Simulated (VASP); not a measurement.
# Ca2Au4O7 (a cell with a defect) in VASP: single point with r2SCAN

Aim: the single point of Ca2Au4O7 (a cell with a defect) with r2SCAN.

Program: VASP 6.6.1. These are calculated values, not measurements. Logs are shortened: lines on timing, memory, paths and dates and some standing lists are left out, and cuts for length are marked.

**1. The cell of the first run**

The cell holds a defect, 13 atoms: a = 5.950 Å, b = 5.876 Å, c = 6.543 Å, α = 63.22°, β = 62.66°, γ = 89.07°.

**2. Single point, r2SCAN**

POSCAR reads:

```
Ca2Au4O7
1.0
    0.0478580000      5.9497820000      0.0102140000
    5.8762000000      0.0478580000      0.0228230000
    2.9428860000      2.9902530000     -5.0206610000
Ca Au O
2 4 7
Direct
    0.3818560000      0.1168990000      0.7450290000
    0.6312840000      0.8700720000      0.2562080000
    0.5047390000      0.5038510000      0.0011180000
    0.0006770000      0.4999860000      0.4968140000
    0.9974120000      0.5016210000      0.0030890000
    0.9998620000      0.0166080000      0.4920760000
    0.3768470000      0.4810610000      0.3399890000
    0.9803560000      0.2925720000      0.8415830000
    0.7651350000      0.1592430000      0.3609100000
    0.6720270000      0.8691480000      0.8519610000
    0.6306100000      0.5259860000      0.6409820000
    0.0182210000      0.7142070000      0.1556710000
    0.2234680000      0.8333690000      0.6494270000
```

INCAR.step1 reads:

```
SYSTEM = Ca2Au4O7
ALGO = Normal ; EDIFF = 1E-4
ENCUT = 520 ; GGA = PE
ISMEAR = -1 ; LASPH = .True.
LCHARG = .False. ; LREAL = .False.
LWAVE = .True. ; NBANDS = 65
NELECT = 104.0 ; NELM = 100
PREC = Accurate ; SIGMA = 0.1
```

INCAR.step2 reads:

```
SYSTEM = Ca2Au4O7
ALGO = Normal ; EDIFF = 1E-6
ENCUT = 520 ; ISIF = 2
ISMEAR = -1 ; ISTART = 1
LASPH = .True. ; LCHARG = .True.
LELF = .True. ; LMIXTAU = .True.
LREAL = .False. ; LVHAR = .True.
LWAVE = .False. ; METAGGA = R2SCAN
NBANDS = 65 ; NELECT = 104.0
NELM = 100 ; PREC = Accurate
SIGMA = 0.1
```

KPOINTS reads:

```
Automatic mesh
0
Gamma
  4 4 4
  0.5 0 0.5
```

Potentials or basis: VASP PAW PBE potentials, release 64 (Ca_sv, Au, O).

On the command line:

```bash
cat potpaw_PBE.64/Ca_sv/POTCAR potpaw_PBE.64/Au/POTCAR potpaw_PBE.64/O/POTCAR > POTCAR
cp INCAR.step1 INCAR
mpirun -np 1 vasp_std > vasp.out
cp INCAR.step2 INCAR
mpirun -np 1 vasp_std > vasp.out
```

OUTCAR:

```text
SYSTEM = Ca2Au4O7
   EDIFF = 1E-6
   ENCUT = 520
   ISIF = 2
   ISMEAR = -1
   ISTART = 1
   LASPH = .True.
   LREAL = .False.
   METAGGA = R2SCAN
   NELECT = 104.0
   NELM = 100
   PREC = Accurate

 ion  position               nearest neighbor table
   1  0.382  0.117  0.745-  13 2.36  10 2.39   9 2.40  11 2.48   8 2.51   7 2.56  12 2.57
   2  0.631  0.870  0.256-   9 2.36  12 2.38  11 2.41   7 2.46  13 2.52  10 2.55
   3  0.505  0.504  0.001-   7 1.92  10 1.96  11 2.06   5 2.94   5 3.01   4 3.24   6 3.27   4 3.27
                             6 3.33
   4  0.001  0.500  0.497-  12 1.96   8 1.97  11 1.99   7 2.01   6 2.85   6 3.02   5 3.24   3 3.24
                             3 3.27   5 3.31
   5  0.997  0.502  0.003-  12 1.95   8 1.98  13 2.03   9 2.08   3 2.94   3 3.01   6 3.19   4 3.24
                             4 3.31   6 3.34
   6  1.000  0.017  0.492-   9 1.95  10 2.02  13 2.05   4 2.85   4 3.02   5 3.19   3 3.27   3 3.33
                             5 3.34
   7  0.377  0.481  0.340-   3 1.92   4 2.01   2 2.46   1 2.56
   8  0.980  0.293  0.842-   4 1.97   5 1.98   1 2.51
   9  0.765  0.159  0.361-   6 1.95   5 2.08   2 2.36   1 2.40
  10  0.672  0.869  0.852-   3 1.96   6 2.02   1 2.39   2 2.55
  11  0.631  0.526  0.641-   4 1.99   3 2.06   2 2.41   1 2.48
  12  0.018  0.714  0.156-   5 1.95   4 1.96   2 2.38   1 2.57
  13  0.223  0.833  0.649-   5 2.03   6 2.05   1 2.36   2 2.52

  LATTYP: Found a triclinic cell.
 ALAT       =     5.9499832404
 B/A-ratio  =     1.3940750872
 C/A-ratio  =     1.0996461424
 COS(alpha) =     0.0103075639
 COS(beta)  =     0.4593093139
 COS(gamma) =     0.7058491117

  Lattice vectors:

 A1 = (  -0.0478580000,  -5.9497820000,  -0.0102140000)
 A2 = (   5.8283420000,  -5.9019240000,   0.0126090000)
 A3 = (  -2.9428860000,  -2.9902530000,   5.0206610000)

Analysis of symmetry for initial positions (statically):
=====================================================================
 Subroutine PRICEL returns:
 Original cell was already a primitive cell.

 Routine SETGRP: Setting up the symmetry group for a
 triclinic supercell.

 Subroutine GETGRP returns: Found  1 space group operations
 (whereof  1 operations were pure point group operations)
 out of a pool of  2 trial point group operations.

The static configuration has the point symmetry C_1 .

Analysis of symmetry for dynamics (positions and initial velocities):
=====================================================================
 Subroutine PRICEL returns:
 Original cell was already a primitive cell.

 Routine SETGRP: Setting up the symmetry group for a
 triclinic supercell.

 Subroutine GETGRP returns: Found  1 space group operations
 (whereof  1 operations were pure point group operations)
 out of a pool of  2 trial point group operations.

The dynamic configuration has the point symmetry C_1 .

 Subroutine INISYM returns: Found  1 space group operations
 (whereof  1 operations are pure point group operations),
 and found     1 'primitive' translations

----------------------------------------------------------------------------------------

                                     Primitive cell

  volume of cell :     176.0958

  direct lattice vectors                    reciprocal lattice vectors
     0.047858000  5.949782000  0.010214000    -0.001752031  0.167917553  0.098982970
     5.876200000  0.047858000  0.022823000     0.169807475 -0.001535173  0.098619183
     2.942886000  2.990253000 -5.020661000     0.000768349  0.000334632 -0.198527286

  length of vectors
     5.949983240  5.876439204  6.542876118     0.194928199  0.196373824  0.198529055

  position of ions in fractional coordinates (direct lattice)
     0.381856000  0.116899000  0.745029000
     0.631284000  0.870072000  0.256208000
     0.504739000  0.503851000  0.001118000
     0.000677000  0.499986000  0.496814000
     0.997412000  0.501621000  0.003089000
     0.999862000  0.016608000  0.492076000
     0.376847000  0.481061000  0.339989000
     0.980356000  0.292572000  0.841583000
     0.765135000  0.159243000  0.360910000
[... 22 lines left out ...]

 KPOINTS: Automatic mesh

Automatic generation of k-mesh.
 Grid dimensions read from file:
 generate k-points for:    4    4    4

 Generating k-lattice:

  Cartesian coordinates                     Fractional coordinates (reciprocal lattice)
    -0.000438008  0.041979388  0.024745743     0.250000000  0.000000000 -0.000000000
     0.042451869 -0.000383793  0.024654796    -0.000000000  0.250000000  0.000000000
     0.000192087  0.000083658 -0.049631822    -0.000000000  0.000000000  0.250000000

  Length of vectors
     0.048732050  0.049093456  0.049632264

  Shift w.r.t. Gamma in fractional coordinates (k-lattice)
     0.500000000  0.000000000  0.500000000

 Subroutine IBZKPT returns following result:
 ===========================================

 Found     32 irreducible k-points:

 Following reciprocal coordinates:
            Coordinates               Weight
  0.125000  0.000000  0.125000      2.000000
  0.375000  0.000000  0.125000      2.000000
 -0.375000  0.000000  0.125000      2.000000
 -0.125000  0.000000  0.125000      2.000000
  0.125000  0.250000  0.125000      2.000000
  0.375000  0.250000  0.125000      2.000000
[... 16 lines left out ...]
 -0.375000  0.250000  0.375000      2.000000
 -0.125000  0.250000  0.375000      2.000000
 [... further k-points ...]
   k-points           NKPTS =     32   k-points in BZ     NKDIM =     32   number of bands    NBANDS=     65
   number of dos      NEDOS =    301   number of ions     NIONS =     13
   total plane-waves  NPLWV = 115200
   dimension x,y,z NGX =    48 NGY =   48 NGZ =   50
   dimension x,y,z NGXF=    96 NGYF=   96 NGZF=  100
   ions per type =               2   4   7
   NGX,Y,Z   is equivalent  to a cutoff of  13.41, 13.58, 12.70 a.u.
   NGXF,Y,Z  is equivalent  to a cutoff of  26.82, 27.16, 25.41 a.u.
 SYSTEM =  Ca2Au4O7
   PREC   = accura    normal or accurate (medium, high low for compatibility)
   ISTART =      1    job   : 0-new  1-cont  2-samecut
   ICHARG =      0    charge: 1-file 2-atom 10-const
   ISPIN  =      1    spin polarized calculation?
   LNONCOLLINEAR =      F non collinear calculations
   LSORBIT =      F    spin-orbit coupling
   LASPH  =      T    aspherical Exc in radial PAW
   ENCUT  =  520.0 eV  38.22 Ry    6.18 a.u.  11.06 10.93 12.17*2*pi/ulx,y,z
   NELM   =    100;   NELMIN=  2; NELMDL=  0     # of ELM steps
   EDIFF  = 0.1E-05   stopping-criterion for ELM
   LREAL  =      F    real-space projection
   EDIFFG = 0.1E-04   stopping-criterion for IOM
   NSW    =      0    number of steps for IOM
   IBRION =     -1    ionic relax: 0-MD 1-quasi-New 2-CG
   NFREE  =      0    steps in history (QN), initial steepest desc. (CG)
   ISIF   =      2    stress and relaxation
   ISYM   =      2    0-nonsym 1-usesym 2-fastsym
   POTIM  = 0.5000    time-step for ionic-motion
   TEBEG  =    0.0;   TEEND  =   0.0 temperature during run
   PSTRESS=    0.0 pullay stress
   NELECT =     104.0000    total number of electrons
   NUPDOWN=      -1.0000    fix difference up-down
   EMIN   =  10.00;   EMAX   =-10.00  energy-range for DOS
   EFERMI =   0.00;   METHOD = LEGACY
   ISMEAR =    -1;   SIGMA  =   0.10  broadening in eV -4-tet -1-fermi 0-gaus
   EFERMI_NEDOS =   21; number of points for ismear=-14 and -15
   IALGO  =     38    algorithm
   IMIX   =      4    mixing-type and parameters
     AMIX     =   0.40;   BMIX     =  1.00
     AMIX_MAG =   1.60;   BMIX_MAG =  1.00
  volume/ion in A,a.u.               =      13.55        91.41
  Fermi-wavevector in a.u.,A,eV,Ry     =   1.373524  2.595584 25.668323  1.886568
  Thomas-Fermi vector in A             =   2.499033
   LORBIT       =      0    0 simple, 1 ext, 2 COOP (PROOUT), +10 PAW based schemes
   METAGGA = R2SCAN    functional components
   LHFCALC =     F    Hartree Fock is set to
   AEXX    =    0.0000 exact exchange contribution
   IVDW    =     0    specifies the selected vdW correction
   LEPSILON=     F    determine dielectric tensor
   LRPA    =     F    only Hartree local field effects (RPA)
 non-spin polarized calculation
  energy-cutoff  :      520.00
  volume of cell :      176.10
 maximum number of plane-waves:      4769
 NGX is ok and might be reduce to    48
   NGX = 23   NGY = 21   NGZ = 25

 number of electron     104.0000005 magnetization

 Free energy of the ion-electron system (eV)
  ---------------------------------------------------
  ext. energy  EPLUGINS =         0.00000000
  ---------------------------------------------------
  free energy    TOTEN  =      -280.99748659 eV

  energy without entropy =     -280.79160243  energy(sigma->0) =     -280.89454451

 E-fermi :   3.9126     XC(G=0): -11.5855

 val. band max:        3.9117345148   @ k =   0.3750  -0.2500   0.3750
 cond. band min:       3.9203514795   @ k =   0.1250   0.2500   0.3750
 fundamental gap:      0.0086169647
 Fermi energy:         3.9125655248

 k-point     1 :       0.1250    0.0000    0.1250
  band No.  band energies     occupation
      1     -35.3059      2.00000
      2     -35.2698      2.00000
      3     -16.0359      2.00000
      4     -15.9511      2.00000
      5     -15.8762      2.00000
      6     -15.8278      2.00000
[... 1597 lines left out ...]
     63      11.8256      0.00000
     64      12.0691      0.00000

 [... further k-points ...]

 [bands above 64 left out]

------------------------ aborting loop because EDIFF is reached ----------------------------------------

  FORCE on cell =-STRESS in cart. coord.  units (eV):
  Direction    XX          YY          ZZ          XY          YZ          ZX
  --------------------------------------------------------------------------------------
  -------------------------------------------------------------------------------------
  Total      -14.6426102    -15.7213083    -18.4429622      0.0363833     -1.9273210     -3.4215620
  in kB     -133.2232793   -143.0376283   -167.8001306      0.3310272    -17.5353997    -31.1304954
  external PRESSURE =    -148.0203461 kB  Pullay stress =       0.0000000 kB

 VOLUME and BASIS-vectors are now :
 -----------------------------------------------------------------------------
  energy-cutoff  :      520.00
  volume of cell :      176.10
      direct lattice vectors                 reciprocal lattice vectors
     0.047858000  5.949782000  0.010214000    -0.001752031  0.167917553  0.098982970
     5.876200000  0.047858000  0.022823000     0.169807475 -0.001535173  0.098619183
     2.942886000  2.990253000 -5.020661000     0.000768349  0.000334632 -0.198527286

 POSITION                                       TOTAL-FORCE (eV/Angst)
 -----------------------------------------------------------------------------------
      2.89773      4.50538     -3.73397         0.273267     -0.660007      0.396482
      5.89692      4.56377     -1.26003        -0.169317      0.088785     -0.112157
      2.98818      3.03054      0.01104        -1.407592     -1.333178      1.101640
      4.40012      1.51356     -2.48292         0.573842      0.207794      0.116219
      3.00445      5.96763      0.00613        -0.864478      0.082325      0.265311
      1.59357      7.42119     -2.45996        -0.501320      1.365903     -0.350413
      3.84539      3.28183     -1.69214         0.505128     -0.014425     -1.183316
      4.24281      8.36345     -4.20861        -0.385531      0.065757     -0.523616
      2.03448      5.63922     -1.80056         0.802384     -0.013529      1.378640
      7.64667      6.58759     -4.25071         0.639990      0.280466     -0.082246
      5.00732      5.69386     -3.19971        -0.026202      0.487498     -1.613181
      4.65582      0.60809     -0.76508         0.553330      0.201067      0.298417
      6.81893      3.31142     -3.23925         0.006497     -0.758455      0.308219
 -----------------------------------------------------------------------------------
    total drift:                               -0.001992      0.000589     -0.000198

  FREE ENERGIE OF THE ION-ELECTRON SYSTEM (eV)
  ---------------------------------------------------
  free  energy   TOTEN  =      -280.9974865930 eV

  energy  without entropy=     -280.7916024276  energy(sigma->0) =     -280.89454451
```

Run time: 21 min. Hardware: 1 thread of Intel Xeon Platinum 8375C at 2.90GHz (Ice Lake), shared host; peak memory 0.51 GiB.

What came out:

```
Free energy   : -280.9975 eV
Largest force : 2.230 eV/Å
```

Forces on the atoms (eV/Å):
```
Ca   0.273 -0.660  0.396
Ca  -0.169  0.089 -0.112
Au  -1.408 -1.333  1.102
Au   0.574  0.208  0.116
Au  -0.864  0.082  0.265
Au  -0.501  1.366 -0.350
O    0.505 -0.014 -1.183
O   -0.386  0.066 -0.524
O    0.802 -0.014  1.379
O    0.640  0.280 -0.082
O   -0.026  0.487 -1.613
O    0.553  0.201  0.298
O    0.006 -0.758  0.308
```

Caveat: the cell carries a net charge on a neutralising background, which shifts energy and pressure; the cell is charged against a uniform background, so pressure and absolute levels hang on convention; the PAW data sets were made with another functional, which shifts forces and pressure a little; spin-orbit coupling is left out, which moves the levels of the heavy elements.
